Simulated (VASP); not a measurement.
CdO:

```
Cd O
1.0
     0.00000    2.30154    2.30154
     2.30154    0.00000    2.30154
     2.30154    2.30154    0.00000
Cd O
1 1
Direct
  0.00000 0.00000 0.00000
  0.50000 0.50000 0.50000
```

Base run:

| Property | Result |
| --- | --- |
| Program | VASP 6.6.1 |
| Functional | revPBE |
| Dispersion | D4 |
| Potentials or basis | VASP PAW PBE potentials, release 64 (Cd, O) |
| Cutoff | 600 eV |
| k mesh | 10 × 10 × 10 |
| Occupations | fermi-dirac, width 0.05 eV |
| Spin | no spin polarisation |

Its results: band gap on the k mesh zero (bands 9 and 10 overlap by 0.26 eV); pressure 14.6 GPa.

**Question.** The run is repeated on the same cell with these changes: functional from revPBE to BLYP; dispersion from D4 to none. What comes out?

**Answer.** Band gap on the k mesh zero (bands 9 and 10 overlap by 0.14 eV); pressure 25.8 GPa.

Several settings changed at once.

Caveats: the cell stands under pressure; semilocal functionals underestimate gaps, so a narrow gap can read as zero; the PAW data sets were made with another functional, which shifts forces and pressure a little.

Wall-clock times with 2 atoms in the input: revPBE+D4 single point, 17 s on one MPI rank of AMD EPYC 9R14 (Zen 4); BLYP single point, 47 s on one MPI rank of AMD EPYC 7R43 (Zen 3). Launch command: `mpirun -np 1 vasp_std > vasp.out`. This isn't a like-for-like benchmark. The hosts were shared, so the times are rough.
